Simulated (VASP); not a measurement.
# MgSe (Fm-3m) in VASP: notebook

MgSe is run at these levels: r2SCAN, PBE; tasks: single point.

Program: VASP 6.6.1. These are calculated values, not measurements. Logs are shortened: lines on timing, memory, paths and dates and some standing lists are left out, and cuts for length are marked.

## (1) The cell of the first run

It takes space group Fm-3m (No. 225, cubic). Conventional cell: a = 5.473 Å, b = 5.473 Å, c = 5.473 Å, α = 90.00°, β = 90.00°, γ = 90.00°. Mg (site symmetry m-3m) has 6 Se at 2.74 Å within 3.6 Å. Se (site symmetry m-3m) has 6 Mg at 2.74 Å within 3.6 Å.

## (2) Single point, r2SCAN

Input file POSCAR:

```
MgSe
1.0
    0.0000000000      2.7362693762      2.7362693762
    2.7362693762      0.0000000000      2.7362693762
    2.7362693762      2.7362693762      0.0000000000
Mg Se
1 1
Direct
    0.0000000000      0.0000000000      0.0000000000
    0.5000000000      0.5000000000      0.5000000000
```

Input file INCAR.step1:

```
  ALGO = Normal
  EDIFF = 1E-5
  ENCUT = 660
  GGA = PE
  GGA_COMPAT = F
  ISMEAR = 0
  LASPH = T
  LCHARG = F
  LREAL = F
  LWAVE = T
  NBANDS = 11
  NELM = 120
  PREC = Accurate
  SIGMA = 0.01
```

Input file INCAR.step2:

```
  ALGO = Normal
  EDIFF = 1E-6
  ENCUT = 660
  GGA_COMPAT = F
  ISIF = 2
  ISMEAR = 0
  ISTART = 1
  LASPH = T
  LCHARG = F
  LMIXTAU = T
  LREAL = F
  LWAVE = F
  METAGGA = R2SCAN
  NBANDS = 11
  NELM = 120
  PREC = Accurate
  SIGMA = 0.01
```

Input file KPOINTS:

```
k-points
0
Gamma
  6 6 6
```

Potentials or basis: VASP PAW PBE potentials, release 64 (Mg, Se).

Launch:

```sh
$ cat potpaw_PBE.64/Mg/POTCAR potpaw_PBE.64/Se/POTCAR > POTCAR
$ cp INCAR.step1 INCAR
$ mpirun -np 1 vasp_std > vasp.out
$ cp INCAR.step2 INCAR
$ mpirun -np 1 vasp_std > vasp.out
```

OUTCAR:

```text
EDIFF = 1E-6
   ENCUT = 660
   ISIF = 2
   ISMEAR = 0
   ISTART = 1
   LASPH = T
   LREAL = F
   METAGGA = R2SCAN
   NELM = 120
   PREC = Accurate

 ion  position               nearest neighbor table
   1  0.000  0.000  0.000-   2 2.74   2 2.74   2 2.74   2 2.74   2 2.74   2 2.74
   2  0.500  0.500  0.500-   1 2.74   1 2.74   1 2.74   1 2.74   1 2.74   1 2.74

  LATTYP: Found a face centered cubic cell.
 ALAT       =     5.4725387524

  Lattice vectors:

 A1 = (   0.0000000000,   2.7362693762,   2.7362693762)
 A2 = (   2.7362693762,   0.0000000000,   2.7362693762)
 A3 = (   2.7362693762,   2.7362693762,   0.0000000000)

Analysis of symmetry for initial positions (statically):
=====================================================================
 Subroutine PRICEL returns:
 Original cell was already a primitive cell.

 Routine SETGRP: Setting up the symmetry group for a
 face centered cubic supercell.

 Subroutine GETGRP returns: Found 48 space group operations
 (whereof 48 operations were pure point group operations)
 out of a pool of 48 trial point group operations.

The static configuration has the point symmetry O_h .

Analysis of symmetry for dynamics (positions and initial velocities):
=====================================================================
 Subroutine PRICEL returns:
 Original cell was already a primitive cell.

 Routine SETGRP: Setting up the symmetry group for a
 face centered cubic supercell.

 Subroutine GETGRP returns: Found 48 space group operations
 (whereof 48 operations were pure point group operations)
 out of a pool of 48 trial point group operations.

The dynamic configuration has the point symmetry O_h .

 Subroutine INISYM returns: Found 48 space group operations
 (whereof 48 operations are pure point group operations),
 and found     1 'primitive' translations

----------------------------------------------------------------------------------------

                                     Primitive cell

  volume of cell :      40.9738

  direct lattice vectors                    reciprocal lattice vectors
     0.000000000  2.736269376  2.736269376    -0.182730547  0.182730547  0.182730547
     2.736269376  0.000000000  2.736269376     0.182730547 -0.182730547  0.182730547
     2.736269376  2.736269376  0.000000000     0.182730547  0.182730547 -0.182730547

  length of vectors
     3.869669262  3.869669262  3.869669262     0.316498592  0.316498592  0.316498592

  position of ions in fractional coordinates (direct lattice)
     0.000000000  0.000000000  0.000000000
     0.500000000  0.500000000  0.500000000

  ion indices of the primitive-cell ions
   primitive index   ion index
                 1           1
                 2           2

----------------------------------------------------------------------------------------

 KPOINTS: k-points

Automatic generation of k-mesh.
 Grid dimensions read from file:
 generate k-points for:    6    6    6

 Generating k-lattice:

  Cartesian coordinates                     Fractional coordinates (reciprocal lattice)
    -0.030455091  0.030455091  0.030455091     0.166666667  0.000000000  0.000000000
     0.030455091 -0.030455091  0.030455091     0.000000000  0.166666667  0.000000000
     0.030455091  0.030455091 -0.030455091     0.000000000  0.000000000  0.166666667

  Length of vectors
     0.052749765  0.052749765  0.052749765

  Shift w.r.t. Gamma in fractional coordinates (k-lattice)
     0.000000000  0.000000000  0.000000000

 Subroutine IBZKPT returns following result:
 ===========================================

 Found     16 irreducible k-points:

 Following reciprocal coordinates:
            Coordinates               Weight
  0.000000  0.000000  0.000000      1.000000
  0.166667  0.000000  0.000000      8.000000
  0.333333  0.000000  0.000000      8.000000
  0.500000  0.000000  0.000000      4.000000
  0.166667  0.166667  0.000000      6.000000
  0.333333  0.166667  0.000000     24.000000
[... 8 lines left out ...]
 -0.333333  0.333333  0.166667     24.000000
 -0.333333  0.500000  0.166667     12.000000
   k-points           NKPTS =     16   k-points in BZ     NKDIM =     16   number of bands    NBANDS=     11
   number of dos      NEDOS =    301   number of ions     NIONS =      2
   total plane-waves  NPLWV =  32768
   dimension x,y,z NGX =    32 NGY =   32 NGZ =   32
   dimension x,y,z NGXF=    64 NGYF=   64 NGZF=   64
   ions per type =               1   1
   NGX,Y,Z   is equivalent  to a cutoff of  13.75, 13.75, 13.75 a.u.
   NGXF,Y,Z  is equivalent  to a cutoff of  27.50, 27.50, 27.50 a.u.
 SYSTEM =  unknown system
   PREC   = accura    normal or accurate (medium, high low for compatibility)
   ISTART =      1    job   : 0-new  1-cont  2-samecut
   ICHARG =      0    charge: 1-file 2-atom 10-const
   ISPIN  =      1    spin polarized calculation?
   LNONCOLLINEAR =      F non collinear calculations
   LSORBIT =      F    spin-orbit coupling
   LASPH  =      T    aspherical Exc in radial PAW
   ENCUT  =  660.0 eV  48.51 Ry    6.96 a.u.   8.11  8.11  8.11*2*pi/ulx,y,z
   NELM   =    120;   NELMIN=  2; NELMDL=  0     # of ELM steps
   EDIFF  = 0.1E-05   stopping-criterion for ELM
   LREAL  =      F    real-space projection
   EDIFFG = 0.1E-04   stopping-criterion for IOM
   NSW    =      0    number of steps for IOM
   IBRION =     -1    ionic relax: 0-MD 1-quasi-New 2-CG
   NFREE  =      0    steps in history (QN), initial steepest desc. (CG)
   ISIF   =      2    stress and relaxation
   ISYM   =      2    0-nonsym 1-usesym 2-fastsym
   POTIM  = 0.5000    time-step for ionic-motion
   TEBEG  =    0.0;   TEEND  =   0.0 temperature during run
   PSTRESS=    0.0 pullay stress
   NELECT =       8.0000    total number of electrons
   NUPDOWN=      -1.0000    fix difference up-down
   EMIN   =  10.00;   EMAX   =-10.00  energy-range for DOS
   EFERMI =   0.00;   METHOD = LEGACY
   ISMEAR =     0;   SIGMA  =   0.01  broadening in eV -4-tet -1-fermi 0-gaus
   EFERMI_NEDOS =   21; number of points for ismear=-14 and -15
   IALGO  =     38    algorithm
   IMIX   =      4    mixing-type and parameters
     AMIX     =   0.40;   BMIX     =  1.00
     AMIX_MAG =   1.60;   BMIX_MAG =  1.00
  volume/ion in A,a.u.               =      20.49       138.25
  Fermi-wavevector in a.u.,A,eV,Ry     =   0.949735  1.794740 12.272420  0.901997
  Thomas-Fermi vector in A             =   2.078046
   LORBIT       =      0    0 simple, 1 ext, 2 COOP (PROOUT), +10 PAW based schemes
   METAGGA = R2SCAN    functional components
   LHFCALC =     F    Hartree Fock is set to
   AEXX    =    0.0000 exact exchange contribution
   IVDW    =     0    specifies the selected vdW correction
   LEPSILON=     F    determine dielectric tensor
   LRPA    =     F    only Hartree local field effects (RPA)
 non-spin polarized calculation
 Gauss-broadening in eV      SIGMA  =   0.01
  energy-cutoff  :      660.00
  volume of cell :       40.97
 maximum number of plane-waves:      1591
   NGX = 17   NGY = 17   NGZ = 17

 number of electron       8.0000000 magnetization

 Free energy of the ion-electron system (eV)
  ---------------------------------------------------
  ext. energy  EPLUGINS =         0.00000000
  ---------------------------------------------------
  free energy    TOTEN  =       -21.37810057 eV

  energy without entropy =      -21.37810057  energy(sigma->0) =      -21.37810057

 E-fermi :   2.9261     XC(G=0):  -9.8041

 val. band max:        2.8720442282   @ k =   0.0000   0.0000   0.0000
 cond. band min:       5.3104895161   @ k =   0.5000   0.5000   0.0000
 fundamental gap:      2.4384452879
 Fermi energy:         2.9261231429

 k-point     1 :       0.0000    0.0000    0.0000
  band No.  band energies     occupation
      1     -10.4480      2.00000
      2       2.8720      2.00000
      3       2.8720      2.00000
      4       2.8720      2.00000
      5       6.2814      0.00000
      6      10.9004      0.00000
      7      10.9004      0.00000
      8      10.9004      0.00000
      9      13.4186      0.00000
     10      13.4186      0.00000
     11      14.8343      0.00000

 k-point     2 :       0.1667    0.0000    0.0000
  band No.  band energies     occupation
      1     -10.2130      2.00000
      2       1.1281      2.00000
      3       2.7014      2.00000
      4       2.7014      2.00000
      5       7.5024      0.00000
      6      10.6744      0.00000
      7      11.0859      0.00000
      8      11.0859      0.00000
      9      12.4303      0.00000
     10      12.4303      0.00000
     11      14.3488      0.00000

 k-point     3 :       0.3333    0.0000    0.0000
  band No.  band energies     occupation
      1      -9.6582      2.00000
      2      -1.0892      2.00000
      3       2.4059      2.00000
      4       2.4059      2.00000
      5       7.5813      0.00000
      6      10.0265      0.00000
      7      10.0265      0.00000
      8      12.3116      0.00000
      9      13.7432      0.00000
     10      14.3992      0.00000
     11      14.3992      0.00000

 k-point     4 :       0.5000    0.0000    0.0000
  band No.  band energies     occupation
      1      -9.3170      2.00000
      2      -2.0375      2.00000
      3       2.2758      2.00000
      4       2.2758      2.00000
      5       7.3788      0.00000
      6       9.5671      0.00000
      7       9.5671      0.00000
      8      12.4399      0.00000
      9      15.3049      0.00000
     10      17.8184      0.00000
     11      17.8184      0.00000
[... 127 lines left out ...]
 k-point    14 :       0.5000    0.3333    0.1667
  band No.  band energies     occupation
      1      -9.2821      2.00000
      2      -0.9226      2.00000
      3       0.6032      2.00000
      4       1.5784      2.00000
      5       7.8951      0.00000
      6       9.6977      0.00000
      7      10.0806      0.00000
      8      12.8245      0.00000
      9      14.5265      0.00000
     10      17.2209      0.00000
     11      18.2070      0.00000

 k-point    15 :      -0.3333    0.3333    0.1667
  band No.  band energies     occupation
      1      -9.0512      2.00000
      2      -1.1387      2.00000
      3       0.0863      2.00000
      4       1.2042      2.00000
      5       8.0252      0.00000
      6       9.5243      0.00000
      7      11.8748      0.00000
      8      11.8915      0.00000
      9      14.7572      0.00000
     10      16.4329      0.00000
     11      19.0270      0.00000

 k-point    16 :      -0.3333    0.5000    0.1667
  band No.  band energies     occupation
      1      -8.9615      2.00000
      2      -0.9476      2.00000
      3       0.2078      2.00000
      4       0.5375      2.00000
      5       7.0451      0.00000
      6       9.2919      0.00000
      7      11.7878      0.00000
      8      13.1175      0.00000
      9      16.4831      0.00000
     10      17.7810      0.00000
     11      18.3124      0.00000

------------------------ aborting loop because EDIFF is reached ----------------------------------------

  FORCE on cell =-STRESS in cart. coord.  units (eV):
  Direction    XX          YY          ZZ          XY          YZ          ZX
  --------------------------------------------------------------------------------------
  -------------------------------------------------------------------------------------
  Total       -0.0726496     -0.0726496     -0.0726496      0.0000000      0.0000000     -0.0000000
  in kB       -2.8407763     -2.8407763     -2.8407763      0.0000000      0.0000000     -0.0000000
  external PRESSURE =      -2.8407763 kB  Pullay stress =       0.0000000 kB

 VOLUME and BASIS-vectors are now :
 -----------------------------------------------------------------------------
  energy-cutoff  :      660.00
  volume of cell :       40.97
      direct lattice vectors                 reciprocal lattice vectors
     0.000000000  2.736269376  2.736269376    -0.182730547  0.182730547  0.182730547
     2.736269376  0.000000000  2.736269376     0.182730547 -0.182730547  0.182730547
     2.736269376  2.736269376  0.000000000     0.182730547  0.182730547 -0.182730547

 POSITION                                       TOTAL-FORCE (eV/Angst)
 -----------------------------------------------------------------------------------
      0.00000      0.00000      0.00000         0.000000      0.000000     -0.000000
      2.73627      2.73627      2.73627        -0.000000     -0.000000      0.000000
 -----------------------------------------------------------------------------------
    total drift:                               -0.000000     -0.000000      0.000000

  FREE ENERGIE OF THE ION-ELECTRON SYSTEM (eV)
  ---------------------------------------------------
  free  energy   TOTEN  =       -21.3781005659 eV

  energy  without entropy=      -21.3781005659  energy(sigma->0) =      -21.37810057
```

It took 80 s on 1 thread of Intel Xeon 8259CL, shared host; peak memory 0.19 GiB.

What came out:

| Item | Value |
| --- | --- |
| Free energy | -21.3781 eV |
| Pressure | -0.3 GPa |
| Band gap on the k mesh | 2.44 eV, indirect (least direct gap 3.41 eV) |

Levels at points of the mesh, in eV from the valence-band top:
```
           k point  band 1  band 2  band 3  band 4  band 5  band 6  band 7  band 8
(0.00, 0.00, 0.00)  -13.32    0.00    0.00    0.00    3.41    8.03    8.03    8.03
(0.50, 0.00, 0.00)  -12.19   -4.91   -0.60   -0.60    4.51    6.70    6.70    9.57
(0.50, 0.50, 0.00)  -11.86   -4.26   -1.79   -1.79    2.44    4.56   12.74   13.18
```

Caveat: the PAW data sets were made with another functional, which shifts forces and pressure a little. r2SCAN opens gaps a little over a GGA but as a rule still falls short of measured ones.

## (3) Single point, PBE

Input file INCAR:

```
  PREC = Accurate
  ENCUT = 600
  EDIFF = 1E-6
  ISMEAR = 0
  SIGMA = 0.01
  LREAL = False
  LASPH = True
  NELM = 120
  ALGO = Normal
  ISIF = 2
  LWAVE = False
  LCHARG = False
  GGA = PE
  NBANDS = 11
  GGA_COMPAT = False
```

Input file KPOINTS:

```
regular mesh
0
Gamma
  10 10 10
```

POSCAR is that of step 2.

Potentials or basis: VASP PAW PBE potentials, release 64 (Mg, Se).

Launch:

```sh
$ cat potpaw_PBE.64/Mg/POTCAR potpaw_PBE.64/Se/POTCAR > POTCAR
$ mpirun -np 1 vasp_std > vasp.out
```

Run time: 29 s. Hardware: 1 thread of Intel Xeon 8259CL, shared host; peak memory 0.19 GiB.

Results (log left out):

* Free energy: -7.4885 eV
* Pressure: 1.1 GPa
* Band gap on the k mesh: 1.78 eV, indirect (least direct gap 2.52 eV)

Levels at points of the mesh, in eV from the valence-band top:
```tsv
k point	band 2	band 3	band 4	band 5	band 6	band 7
(0.00, 0.00, 0.00)	0.00	0.00	0.00	2.52	7.42	7.42
(0.50, 0.00, 0.00)	-4.89	-0.57	-0.57	3.81	6.08	6.08
(0.50, 0.50, 0.00)	-4.20	-1.76	-1.76	1.78	3.99	11.63
```

(Continued in part 2 of 2.)
